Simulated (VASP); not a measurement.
# Si2Ni (P-3m1) in VASP: a series of runs

Si2Ni is run at these levels: PBEsol; tasks: single point.

Program: VASP 6.6.1. These are calculated values, not measurements. Logs are shortened: lines on timing, memory, paths and dates and some standing lists are left out, and cuts for length are marked.

### Step 1. The cell of the first run

It takes space group P-3m1 (No. 164, trigonal). Conventional cell: a = 3.812 Å, b = 3.812 Å, c = 10.838 Å, α = 90.00°, β = 90.00°, γ = 120.00°. Si (site symmetry 3m) has 4 Ni at 2.33 Å and 6 Si at 2.70 Å within 3.1 Å. Within 3.1 Å of Si (site symmetry 3m) lie 3 Ni at 2.33 Å and 3 Si at 2.70 Å. Within 3.1 Å of Si (site symmetry 3m) lie 4 Ni at 2.33 Å and 6 Si at 2.70 Å. Within 3.1 Å of Ni (site symmetry -3m) lie 8 Si at 2.33 Å. Ni (site symmetry 3m) has 7 Si at 2.33 Å within 3.1 Å.

### Step 2. Single point, PBEsol (the distance across one plane changed)

Contents of INCAR:

```
  ALGO = Normal
  EDIFF = 1E-7
  ENCUT = 520
  GGA = PS
  ISIF = 2
  ISMEAR = 0
  LASPH = True
  LCHARG = True
  LELF = True
  LREAL = False
  LVHAR = True
  LWAVE = False
  NBANDS = 37
  NELM = 80
  PREC = Accurate
  SIGMA = 0.15
```

Contents of KPOINTS:

```
k-points
0
Gamma
  14 14 5
```

Contents of POSCAR:

```
Si2Ni
1.0
    2.6957048483     -2.6957048483      0.0000000000
    2.6957048483      0.0000000000     -2.6957048483
    6.2574351003      6.2574351003      6.2574351003
Si Ni
6 3
Direct
    0.6666666667      0.6666666667      0.3590146007
    1.0000000000      0.0000000000      0.0718144081
    0.3333333333      0.3333333333      0.6462147932
    0.6666666667      0.6666666667      0.7898148894
    1.0000000000      0.0000000000      0.5026146969
    0.3333333333      0.3333333333      0.2154145044
    0.3333333333      0.3333333333      0.4308146488
    0.6666666667      0.6666666667      0.1436144563
    1.0000000000      0.0000000000      0.7180148413
```

Potentials or basis: VASP PAW PBE potentials, release 64 (Si, Ni).

Launch:

```console
cat potpaw_PBE.64/Si/POTCAR potpaw_PBE.64/Ni/POTCAR > POTCAR
mpirun -np 1 vasp_std > vasp.out
```

OUTCAR:

```text
EDIFF = 1E-7
   ENCUT = 520
   GGA = PS
   ISIF = 2
   ISMEAR = 0
   LASPH = True
   LREAL = False
   NELM = 80
   PREC = Accurate

 ion  position               nearest neighbor table
   1  0.667  0.667  0.359-   7 2.33   7 2.33   8 2.33   7 2.33   5 2.70   5 2.70   5 2.70   6 2.70
                             6 2.70   6 2.70
   2  0.000  0.000  0.072-   8 2.33   8 2.33   8 2.33   6 2.70   6 2.70   6 2.70
   3  0.333  0.333  0.646-   9 2.33   9 2.33   9 2.33   7 2.33   4 2.70   4 2.70   4 2.70   5 2.70
                             5 2.70   5 2.70
   4  0.667  0.667  0.790-   9 2.33   9 2.33   9 2.33   3 2.70   3 2.70   3 2.70
   5  0.000  0.000  0.503-   7 2.33   7 2.33   7 2.33   9 2.33   1 2.70   1 2.70   1 2.70   3 2.70
                             3 2.70   3 2.70
   6  0.333  0.333  0.215-   8 2.33   8 2.33   7 2.33   8 2.33   2 2.70   1 2.70   1 2.70   2 2.70
                             2 2.70   1 2.70
   7  0.333  0.333  0.431-   5 2.33   1 2.33   1 2.33   5 2.33   5 2.33   3 2.33   6 2.33   1 2.33

   8  0.667  0.667  0.144-   6 2.33   6 2.33   2 2.33   1 2.33   6 2.33   2 2.33   2 2.33
   9  0.000  0.000  0.718-   3 2.33   4 2.33   3 2.33   3 2.33   4 2.33   4 2.33   5 2.33

  LATTYP: Found a hexagonal cell.
 ALAT       =     3.8123023566
 C/A-ratio  =     2.8429527632

  Lattice vectors:

 A1 = (  -2.6957048483,   0.0000000000,   2.6957048483)
 A2 = (   2.6957048483,  -2.6957048483,   0.0000000000)
 A3 = (   6.2574351003,   6.2574351003,   6.2574351003)

Analysis of symmetry for initial positions (statically):
=====================================================================
 Subroutine PRICEL returns:
 Original cell was already a primitive cell.

 Routine SETGRP: Setting up the symmetry group for a
 hexagonal supercell.

 Subroutine GETGRP returns: Found 12 space group operations
 (whereof  6 operations were pure point group operations)
 out of a pool of 24 trial point group operations.

The static configuration has the point symmetry C_3v.
 The point group associated with its full space group is D_3d.

Analysis of symmetry for dynamics (positions and initial velocities):
=====================================================================
 Subroutine PRICEL returns:
 Original cell was already a primitive cell.

 Routine SETGRP: Setting up the symmetry group for a
 hexagonal supercell.

 Subroutine GETGRP returns: Found 12 space group operations
 (whereof  6 operations were pure point group operations)
 out of a pool of 24 trial point group operations.

The dynamic configuration has the point symmetry C_3v.
 The point group associated with its full space group is D_3d.

 Subroutine INISYM returns: Found 12 space group operations
 (whereof  6 operations are pure point group operations),
 and found     1 'primitive' translations

----------------------------------------------------------------------------------------

                                     Primitive cell

  volume of cell :     136.4151

  direct lattice vectors                    reciprocal lattice vectors
     2.695704848 -2.695704848  0.000000000     0.123653498 -0.247306995  0.123653498
     2.695704848  0.000000000 -2.695704848     0.123653498  0.123653498 -0.247306995
     6.257435100  6.257435100  6.257435100     0.053269963  0.053269963  0.053269963

  length of vectors
     3.812302357  3.812302357 10.838195519     0.302887974  0.302887974  0.092266282

  position of ions in fractional coordinates (direct lattice)
     0.666666667  0.666666667  0.359014601
     0.000000000  0.000000000  0.071814408
     0.333333333  0.333333333  0.646214793
     0.666666667  0.666666667  0.789814889
     0.000000000  0.000000000  0.502614697
     0.333333333  0.333333333  0.215414504
     0.333333333  0.333333333  0.430814649
     0.666666667  0.666666667  0.143614456
     0.000000000  0.000000000  0.718014841

  ion indices of the primitive-cell ions
   primitive index   ion index
                 1           1
                 2           2
                 3           3
                 4           4
                 5           5
                 6           6
                 7           7
                 8           8
                 9           9

----------------------------------------------------------------------------------------

 KPOINTS: k-points

Automatic generation of k-mesh.
 Grid dimensions read from file:
 generate k-points for:   14   14    5

 Generating k-lattice:

  Cartesian coordinates                     Fractional coordinates (reciprocal lattice)
     0.008832393 -0.017664785  0.008832393     0.071428571  0.000000000  0.000000000
     0.008832393  0.008832393 -0.017664785     0.000000000  0.071428571  0.000000000
     0.010653993  0.010653993  0.010653993     0.000000000  0.000000000  0.200000000

  Length of vectors
     0.021634855  0.021634855  0.018453256

  Shift w.r.t. Gamma in fractional coordinates (k-lattice)
     0.000000000  0.000000000  0.000000000

 Subroutine IBZKPT returns following result:
 ===========================================

 Found    104 irreducible k-points:

 Following reciprocal coordinates:
            Coordinates               Weight
  0.000000  0.000000  0.000000      1.000000
  0.071429  0.000000  0.000000      6.000000
  0.142857  0.000000  0.000000      6.000000
  0.214286  0.000000  0.000000      6.000000
  0.285714  0.000000  0.000000      6.000000
  0.357143  0.000000  0.000000      6.000000
[... 16 lines left out ...]
 -0.428571  0.285714  0.000000      6.000000
 -0.357143  0.285714  0.000000      6.000000
 [... further k-points ...]
   k-points           NKPTS =    104   k-points in BZ     NKDIM =    104   number of bands    NBANDS=     37
   number of dos      NEDOS =    301   number of ions     NIONS =      9
   total plane-waves  NPLWV =  65856
   dimension x,y,z NGX =    28 NGY =   28 NGZ =   84
   dimension x,y,z NGXF=    56 NGYF=   56 NGZF=  168
   ions per type =               6   3
   NGX,Y,Z   is equivalent  to a cutoff of  12.21, 12.21, 12.88 a.u.
   NGXF,Y,Z  is equivalent  to a cutoff of  24.42, 24.42, 25.77 a.u.
 SYSTEM =  unknown system
   PREC   = accura    normal or accurate (medium, high low for compatibility)
   ISTART =      0    job   : 0-new  1-cont  2-samecut
   ICHARG =      2    charge: 1-file 2-atom 10-const
   ISPIN  =      1    spin polarized calculation?
   LNONCOLLINEAR =      F non collinear calculations
   LSORBIT =      F    spin-orbit coupling
   LASPH  =      T    aspherical Exc in radial PAW
   ENCUT  =  520.0 eV  38.22 Ry    6.18 a.u.   7.09  7.09 20.15*2*pi/ulx,y,z
   NELM   =     80;   NELMIN=  2; NELMDL= -5     # of ELM steps
   EDIFF  = 0.1E-06   stopping-criterion for ELM
   LREAL  =      F    real-space projection
   EDIFFG = 0.1E-05   stopping-criterion for IOM
   NSW    =      0    number of steps for IOM
   IBRION =     -1    ionic relax: 0-MD 1-quasi-New 2-CG
   NFREE  =      0    steps in history (QN), initial steepest desc. (CG)
   ISIF   =      2    stress and relaxation
   ISYM   =      2    0-nonsym 1-usesym 2-fastsym
   POTIM  = 0.5000    time-step for ionic-motion
   TEBEG  =    0.0;   TEEND  =   0.0 temperature during run
   PSTRESS=    0.0 pullay stress
   NELECT =      54.0000    total number of electrons
   NUPDOWN=      -1.0000    fix difference up-down
   EMIN   =  10.00;   EMAX   =-10.00  energy-range for DOS
   EFERMI =   0.00;   METHOD = LEGACY
   ISMEAR =     0;   SIGMA  =   0.15  broadening in eV -4-tet -1-fermi 0-gaus
   EFERMI_NEDOS =   21; number of points for ismear=-14 and -15
   IALGO  =     38    algorithm
   IMIX   =      4    mixing-type and parameters
     AMIX     =   0.40;   BMIX     =  1.00
     AMIX_MAG =   1.60;   BMIX_MAG =  1.00
  volume/ion in A,a.u.               =      15.16       102.29
  Fermi-wavevector in a.u.,A,eV,Ry     =   1.202039  2.271525 19.659036  1.444898
  Thomas-Fermi vector in A             =   2.337832
   LORBIT       =      0    0 simple, 1 ext, 2 COOP (PROOUT), +10 PAW based schemes
   GGA     = PS    functional components
   LHFCALC =     F    Hartree Fock is set to
   AEXX    =    0.0000 exact exchange contribution
   IVDW    =     0    specifies the selected vdW correction
   LEPSILON=     F    determine dielectric tensor
   LRPA    =     F    only Hartree local field effects (RPA)
 non-spin polarized calculation
 Gauss-broadening in eV      SIGMA  =   0.15
  energy-cutoff  :      520.00
  volume of cell :      136.42
 maximum number of plane-waves:      3696
   NGX = 15   NGY = 15   NGZ = 41

 number of electron      53.9999995 magnetization

 Free energy of the ion-electron system (eV)
  ---------------------------------------------------
  ext. energy  EPLUGINS =         0.00000000
  ---------------------------------------------------
  free energy    TOTEN  =       -55.27338384 eV

  energy without entropy =      -55.23881283  energy(sigma->0) =      -55.25609834

 E-fermi :   8.0861     XC(G=0): -10.9079

 val. band max:        8.0765708173   @ k =   0.0714   0.0714   0.2000
 cond. band min:       8.0902942163   @ k =   0.0714   0.0714   0.4000
 fundamental gap:      0.0137233990
 Fermi energy:         8.0861494043

 k-point     1 :       0.0000    0.0000    0.0000
  band No.  band energies     occupation
      1      -5.2647      2.00000
      2      -4.0215      2.00000
      3      -2.7320      2.00000
      4      -0.0973      2.00000
      5       1.4235      2.00000
      6       3.0862      2.00000
[... 29 lines left out ...]
     36      11.2438      0.00000
     37      11.2438      0.00000

 k-point     2 :       0.0714    0.0000    0.0000
  band No.  band energies     occupation
      1      -5.1974      2.00000
      2      -3.9559      2.00000
      3      -2.6654      2.00000
      4      -0.0564      2.00000
      5       1.4405      2.00000
      6       2.9585      2.00000
[... 29 lines left out ...]
     36      11.5855      0.00000
     37      11.8745      0.00000
[... 838 lines left out ...]
     36      13.0173      0.00000
     37      13.4271      0.00000

 k-point    24 :      -0.3571    0.2857    0.0000
  band No.  band energies     occupation
      1      -1.5335      2.00000
      2      -1.4449      2.00000
      3      -0.8317      2.00000
      4      -0.6924      2.00000
      5       0.0572      2.00000
      6       0.2243      2.00000
[... 29 lines left out ...]
     36      12.9073      0.00000
     37      13.2570      0.00000

 [... further k-points ...]

------------------------ aborting loop because EDIFF is reached ----------------------------------------

  FORCE on cell =-STRESS in cart. coord.  units (eV):
  Direction    XX          YY          ZZ          XY          YZ          ZX
  --------------------------------------------------------------------------------------
  -------------------------------------------------------------------------------------
  Total       -3.8027240     -3.8027240     -3.8027240      0.4038012      0.4038012      0.4038012
  in kB      -44.6625069    -44.6625069    -44.6625069      4.7425932      4.7425932      4.7425932
  external PRESSURE =     -44.6625069 kB  Pullay stress =       0.0000000 kB

 VOLUME and BASIS-vectors are now :
 -----------------------------------------------------------------------------
  energy-cutoff  :      520.00
  volume of cell :      136.42
      direct lattice vectors                 reciprocal lattice vectors
     2.695704848 -2.695704848  0.000000000     0.123653498 -0.247306995  0.123653498
     2.695704848  0.000000000 -2.695704848     0.123653498  0.123653498 -0.247306995
     6.257435100  6.257435100  6.257435100     0.053269963  0.053269963  0.053269963

 POSITION                                       TOTAL-FORCE (eV/Angst)
 -----------------------------------------------------------------------------------
      5.84078      0.44937      0.44937        -0.249849     -0.249849     -0.249849
      0.44937      0.44937      0.44937        -0.003307     -0.003307     -0.003307
      5.84078      3.14508      3.14508         0.297608      0.297608      0.297608
      8.53649      3.14508      3.14508         0.003307      0.003307      0.003307
      3.14508      3.14508      3.14508         0.249849      0.249849      0.249849
      3.14508      0.44937      0.44937        -0.297608     -0.297608     -0.297608
      4.49293      1.79723      1.79723         0.000000     -0.000000     -0.000000
      4.49293     -0.89848     -0.89848         0.131824      0.131824      0.131824
      4.49293      4.49293      4.49293        -0.131824     -0.131824     -0.131824
 -----------------------------------------------------------------------------------
    total drift:                                0.000058      0.000058      0.000058

  FREE ENERGIE OF THE ION-ELECTRON SYSTEM (eV)
  ---------------------------------------------------
  free  energy   TOTEN  =       -55.2733838411 eV

  energy  without entropy=      -55.2388128289  energy(sigma->0) =      -55.25609834
```

Wall time 11 min (1 thread of Intel Xeon Platinum 8488C (Sapphire Rapids), shared host); peak memory 0.51 GiB.

Results:

```
Free energy            : -55.2734 eV
Pressure               : -4.5 GPa
Largest force          : 0.515 eV/Å
Band gap on the k mesh : zero (bands 27 and 28 overlap by 2.24 eV)
```

Forces in eV/Å, atoms in the order of the input:
```
Si  -0.250 -0.250 -0.250
Si  -0.003 -0.003 -0.003
Si   0.298  0.298  0.298
Si   0.003  0.003  0.003
Si   0.250  0.250  0.250
Si  -0.298 -0.298 -0.298
Ni   0.000  0.000  0.000
Ni   0.132  0.132  0.132
Ni  -0.132 -0.132 -0.132
```

Stress tensor (GPa, compression positive):
```
-4.47  0.47  0.47
 0.47 -4.47  0.47
 0.47  0.47 -4.47
```

Caveat: the cell differs from its parent crystal (the distance across one plane changed); the cell stands under tension; the PAW data sets were made with another functional, which shifts forces and pressure a little.

### Step 3. Single point, PBEsol (the distance across one plane changed)

Contents of INCAR:

```
SYSTEM = Si2Ni
ALGO = Normal
EDIFF = 1E-7
ENCUT = 520
GGA = PS
ISIF = 2
ISMEAR = 0
LASPH = .True.
LCHARG = .True.
LELF = .True.
LREAL = .False.
LVHAR = .True.
LWAVE = .False.
NBANDS = 37
NELM = 80
PREC = Accurate
SIGMA = 0.15
```

Contents of KPOINTS:

```
k-points
0
Gamma
  14 14 5
  0 0 0
```

Contents of POSCAR:

```
Si2Ni
1.0
    2.6957048483     -2.6957048483      0.0000000000
    2.6957048483      0.0000000000     -2.6957048483
    6.5461102349      6.5461102349      6.5461102349
Si Ni
6 3
Direct
    0.6666666667      0.6666666667      0.3431825134
    1.0000000000      0.0000000000      0.0686474841
    0.3333333333      0.3333333333      0.6177175428
    0.6666666667      0.6666666667      0.7549850575
    1.0000000000      0.0000000000      0.4804500281
    0.3333333333      0.3333333333      0.2059149988
    0.3333333333      0.3333333333      0.4118162708
    0.6666666667      0.6666666667      0.1372812414
    1.0000000000      0.0000000000      0.6863513001
```

Potentials or basis: VASP PAW PBE potentials, release 64 (Si, Ni).

Launch:

```console
cat potpaw_PBE.64/Si/POTCAR potpaw_PBE.64/Ni/POTCAR > POTCAR
mpirun -np 1 vasp_std > vasp.out
```

Run time: 13 min. Hardware: 1 thread of Intel Xeon Platinum 8488C (Sapphire Rapids), shared host; peak memory 0.54 GiB.

Results (log left out):

| Item | Value |
| --- | --- |
| Free energy | -55.1076 eV |
| Pressure | -4.3 GPa |
| Largest force | 0.569 eV/Å |
| Band gap on the k mesh | zero (bands 27 and 28 overlap by 2.10 eV) |

Forces in eV/Å, atoms in the order of the input:
```
Si  -0.240 -0.240 -0.240
Si   0.173  0.173  0.173
Si   0.328  0.328  0.328
Si  -0.173 -0.173 -0.173
Si   0.240  0.240  0.240
Si  -0.328 -0.328 -0.328
Ni   0.000  0.000  0.000
Ni   0.118  0.118  0.118
Ni  -0.118 -0.118 -0.118
```

Stress tensor (GPa, compression positive):
```
-4.33  0.41  0.41
 0.41 -4.33  0.41
 0.41  0.41 -4.33
```

Levels at points of the mesh, in eV from the Fermi level:
```
           k point  band 24  band 25  band 26  band 27  band 28  band 29  band 30  band 31
(0.00, 0.00, 0.00)     0.65     0.65     0.81     1.04     1.89     2.01     2.01     2.25
(0.50, 0.00, 0.00)    -2.17    -1.69    -1.64    -1.53    -0.25     0.29     0.76     1.57
```

Caveat: the cell differs from its parent crystal (the distance across one plane changed); the cell stands under tension; the PAW data sets were made with another functional, which shifts forces and pressure a little.
